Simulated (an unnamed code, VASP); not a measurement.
One calculation of ZnReH, two programs

Contents of INCAR:

```
  PREC = Accurate
  ENCUT = 520
  EDIFF = 1E-7
  ISMEAR = 0
  SIGMA = 0.1
  LREAL = False
  LASPH = True
  NELM = 150
  ALGO = Normal
  ISIF = 2
  LWAVE = False
  LCHARG = False
  ISPIN = 2
  MAGMOM = 0 1 0
  LORBIT = 11
  LMAXMIX = 4
  GGA = PE
  NBANDS = 21
```

The input KPOINTS:

```
regular mesh
0
Gamma
  6 6 4
```

The input POSCAR:

```
ZnReH
1.0
    2.7496058665      0.0000000000      0.0000000000
    0.0000000000      2.7496058665      0.0000000000
    0.0000000000      0.0000000000      4.2793184828
Zn Re H
1 1 1
Direct
    0.0000000000      0.0000000000      0.0000000000
    0.5000000000      0.5000000000      0.5000000000
    0.0000000000      0.0000000000      0.5000000000
```

Input for the unnamed code:

```yaml
crystal:
  lattice:
    - [2.7496058665, 0.0, 0.0]
    - [0.0, 2.7496058665, 0.0]
    - [0.0, 0.0, 4.2793184828]
  atoms:
    - { symbol: Zn, position: [0.0, 0.0, 0.0] }
    - { symbol: Re, position: [0.5, 0.5, 0.5], spin: 1.0 }
    - { symbol: H, position: [0.0, 0.0, 0.5] }
basis:
  ecutwfc: 420
kpoints:
  mp_grid: { grid: [6, 6, 4] }
hamiltonian:
  xc: pbe
scf:
  occupations: { method: gaussian, width: 0.1 }
  lower_state_search: "off"
output:
  forces: true
  stress: true
  eigenvalues: true
  populations: true
magnetization:
  spin_polarized: true
```

Alike in both runs: task single point; functional PBE; k mesh 6 × 6 × 4; occupations gaussian, width 0.1 eV; collinear spin.

|  | VASP | unnamed code |
| --- | --- | --- |
| version | VASP 6.6.1 | unnamed code |
| potentials or method | VASP PAW PBE potentials, release 64 (Zn, Re, H) | scalar-relativistic, plane waves, PAW |
| plane-wave cutoff (eV) | 520 | 420 |
| valence electrons in the cell | 20 | 28 |

The unnamed code gave:

```
gap on the k mesh at the Fermi level (eV)                     : none
pressure (GPa)                                                : 2.3
traceless stress, the component that is largest in VASP (GPa) : -3.48
net moment per atom (μB)                                      : 0.28
size of the moment on the site where the two differ most (μB) : 0.38
```

What did VASP give for the same quantities?

gap on the k mesh at the Fermi level (eV): none; pressure (GPa): 2.8; traceless stress, the component that is largest in VASP (GPa): -3.74; net moment per atom (μB): 0.28; size of the moment on the site where the two differ most (μB): 0.78.

Site moments also hang on the region over which each program counts them. A gap of «none» marks a metal or a gap that the smearing closes. VASP's potentials hold 20 valence electrons a cell and the unnamed code's 28, so a difference there can come from the potentials and not from the codes.

The k mesh is coarse, so the values compare programs but aren't converged. Neither program's run includes spin-orbit coupling.

Run times:

- unnamed code: 4.6 s of wall time on 1 thread of an Arm Neoverse V1, started by `dft run input.yaml --threads 1 --pin off --max-ram 2560MiB --backend cpu --events-out ev --progress --plain --runs-dir out`.

Each run was timed once on a host shared with other jobs, which can slow it. A run may also have computed things that aren't shown. The unnamed code was a development build.
